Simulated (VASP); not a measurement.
A run of VASP 6.6.1 is set up as follows.

File INCAR:

```
SYSTEM = Au
PREC = Accurate ; ENCUT = 500
EDIFF = 1E-6 ; ISMEAR = 0
SIGMA = 0.1 ; LREAL = .False.
LASPH = .True. ; NELM = 120
ALGO = Normal ; ISIF = 2
LWAVE = .False. ; LCHARG = .True.
GGA = PE ; LELF = .True.
LVHAR = .True. ; NBANDS = 12
GGA_COMPAT = .False.
```

The input KPOINTS:

```
regular mesh
0
Gamma
  18 18 18
  0 0 0
```

The input POSCAR:

```
Au
1.0
   -1.6506671405      1.6506671405      1.6506671405
    1.6506671405     -1.6506671405      1.6506671405
    1.6506671405      1.6506671405     -1.6506671405
Au
1
Direct
    0.0000000000      0.0000000000      0.0000000000
```

Potentials or basis: VASP PAW PBE potentials, release 64 (Au).

The run is started by

```sh
$ cat potpaw_PBE.64/Au/POTCAR > POTCAR
$ mpirun -np 1 vasp_std > vasp.out
```

(1) Estimate the pressure.

(2) What does it give for the band gap on the k mesh?

Answers

(1) -0.2 GPa.

(2) zero (an odd number of electrons rules out a gap without spin polarisation).

Caveat: spin-orbit coupling is left out, which moves the levels of the heavy elements.

Time and hardware: the PBE single point behind this needed 22 s of wall time on one MPI rank of Intel Xeon 8481C. The host was shared with other jobs.
